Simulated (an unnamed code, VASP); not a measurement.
**SnO2: VASP beside the unnamed code**

File INCAR:

```
PREC = Accurate
ENCUT = 1000
EDIFF = 1E-6
ISMEAR = 0
SIGMA = 0.01
LREAL = False
LASPH = True
NELM = 120
ALGO = Normal
ISIF = 2
LWAVE = False
LCHARG = False
LDIPOL = True
IDIPOL = 3
DIPOL = 0.5 0.5 0.312
NBANDS = 20
GGA_COMPAT = False
NELMDL = -8
```

Contents of KPOINTS:

```
Automatic mesh
0
Gamma
  12 12 1
```

File POSCAR:

```
SnO2
1.0
    3.0621037128      0.0000000000      0.0000000000
   -1.5310518564      2.6518596043      0.0000000000
    0.0000000000      0.0000000000     28.8864204808
Sn O
1 2
Direct
    0.3333333333      0.6666666667      0.3115650832
    0.6666666667      0.3333333333      0.3533665693
    0.6666666667      0.3333333333      0.2697635971
```

Input for the unnamed code:

```yaml
crystal:
  lattice:
    - [3.0621037128, 0.0, 0.0]
    - [-1.5310518564, 2.6518596043, 0.0]
    - [0.0, 0.0, 28.8864204808]
  atoms:
    - { symbol: Sn, position: [0.3333333333, 0.6666666667, 0.3115650832] }
    - { symbol: O, position: [0.6666666667, 0.3333333333, 0.3533665693] }
    - { symbol: O, position: [0.6666666667, 0.3333333333, 0.2697635971] }
  periodic: [true, true, false]
kpoints:
  mp_grid: { grid: [12, 12, 1] }
  band_path:
    path: [[0.0, 0.0, 0.0], [0.5, 0.0, 0.0], [0.3333333333, 0.3333333333, 0.0]]
    npoints: 1
hamiltonian:
  xc: lda
scf:
  occupations: { method: fixed }
  n_extra_bands: 4
output:
  forces: true
  stress: true
  eigenvalues: true
```

Alike in both runs: task single point; functional LDA; k mesh 12 × 12 × 1; no spin polarisation.

|  | VASP | unnamed code |
| --- | --- | --- |
| version | VASP 6.6.1 | unnamed code |
| potentials or method | VASP PAW LDA potentials, release 64 (Sn_d, O_h) | plane waves, PAW |
| plane-wave cutoff (eV) | 1000 | 420 |
| occupations | gaussian, width 0.01 eV | fixed |
| valence electrons in the cell | 26 | 26 |

VASP gave:

```
gap on the k mesh at the Fermi level (eV) : 0.57
rms of the force components (eV/Å)        : 0.018
```

Q: Estimate the unnamed code's values.

A: gap on the k mesh at the Fermi level (eV): 0.57; rms of the force components (eV/Å): 0.017.

LDA's correlation is that of Perdew and Zunger in VASP and of Perdew and Wang (1992) in the unnamed code. Atom by atom the forces differ by 0.035 eV/Å (rms over components).

Run times:

|  | VASP | unnamed code |
| --- | --- | --- |
| wall time | not given | 10 s |
| run on | 1 core | 1 thread |
| processor | Intel Xeon Platinum 8259CL (Skylake/Cascade Lake) | AMD EPYC 7R13 (Zen 3) |
| launch command | `mpirun -np 1 vasp_std > vasp.out` | `dft run input.yaml --threads 1 --pin off --max-ram 29491MiB --backend cpu --events-out ev --progress --plain --runs-dir out` |

Each run was timed once on a host shared with other jobs, which can slow it. A run may also have computed things that aren't shown. The unnamed code was a development build. These times show the scale of the cost.
